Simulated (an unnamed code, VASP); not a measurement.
Cs: VASP beside the unnamed code

File INCAR:

```
SYSTEM = Cs
  ALGO = Normal
  EDIFF = 1E-7
  EDIFFG = -0.01
  ENCUT = 500
  GGA = PE
  GGA_COMPAT = .FALSE.
  IBRION = 2
  ISIF = 3
  ISMEAR = 0
  LASPH = .TRUE.
  LCHARG = .FALSE.
  LREAL = .FALSE.
  LWAVE = .FALSE.
  NELM = 120
  NELMIN = 4
  NSW = 65
  PREC = Accurate
  SIGMA = 0.1
```

KPOINTS

```
k-points
0
G
  9 9 4
  0 0 0
```

POSCAR

```
Cs
1.0
    5.4761060481      0.0000000000      0.0000000000
   -2.7380530240      4.7424469515      0.0000000000
    0.0000000000      0.0000000000     13.5112846734
Cs
3
Direct
    0.0000000000      0.0000000000      0.0000000000
    0.3333333333      0.6666666667      0.3333333333
    0.6666666667      0.3333333333      0.6666666667
```

Input for the unnamed code:

```yaml
crystal:
  lattice:
    - [5.4761060481, 0.0, 0.0]
    - [-2.738053024, 4.7424469515, 0.0]
    - [0.0, 0.0, 13.5112846734]
  atoms:
    - { symbol: Cs, position: [0.0, 0.0, 0.0] }
    - { symbol: Cs, position: [0.3333333333, 0.6666666667, 0.3333333333] }
    - { symbol: Cs, position: [0.6666666667, 0.3333333333, 0.6666666667] }
basis:
  ecutwfc: 420
kpoints:
  mp_grid: { grid: [9, 9, 4] }
hamiltonian:
  xc: pbe
scf:
  occupations: { method: gaussian, width: 0.1 }
output:
  forces: true
  stress: true
  eigenvalues: true
  populations: true
relax:
  adjacent_minimum: "off"
  f_tol: 0.01
  max_steps: 45
  cell: { stress_tol: 0.05 }
```

Alike in both runs: task relaxation of cell and atoms; functional PBE; k mesh 9 × 9 × 4; occupations gaussian, width 0.1 eV; no spin polarisation.

|  | VASP | unnamed code |
| --- | --- | --- |
| version | VASP 6.6.1 | unnamed code |
| potentials or method | VASP PAW PBE potentials, release 64 (Cs_sv) | scalar-relativistic, plane waves, PAW |
| plane-wave cutoff (eV) | 500 | 420 |
| valence electrons in the cell | 27 | 27 |

|  | VASP | unnamed code | unnamed code less VASP |
| --- | --- | --- | --- |
| gap on the k mesh at the Fermi level, each at its own relaxed structure (eV) | none | none | - |
| relaxed volume (Å³/atom) | 116.96 | 116.96 | 0.000 |
| relaxed length of the cell vector where the two differ most in proportion (Å) | 5.476 | 5.476 | 0.0000 |

A gap of «none» marks a metal or a gap that the smearing closes.

Spin-orbit coupling is off throughout. Noted on VASP's run: the relaxation stopped at its first step, so nothing moved.

Cost of the runs:

|  | VASP | unnamed code |
| --- | --- | --- |
| wall time | not given | 15 s |
| run on | 1 core | 1 thread |
| processor | Intel Xeon Platinum 8259CL (Skylake/Cascade Lake) | AMD EPYC 9R45 (Zen 5) |
| launch command | `mpirun -np 1 vasp_std > vasp.out` | `dft run input.yaml --threads 1 --pin off --max-ram 2560MiB --backend cpu --events-out ev --progress --plain --runs-dir out` |

Each run was timed once on a host shared with other jobs, which can slow it. The unnamed code's time covers its whole relaxation, of 2 steps. The unnamed code was a development build. These times show the scale of the cost.
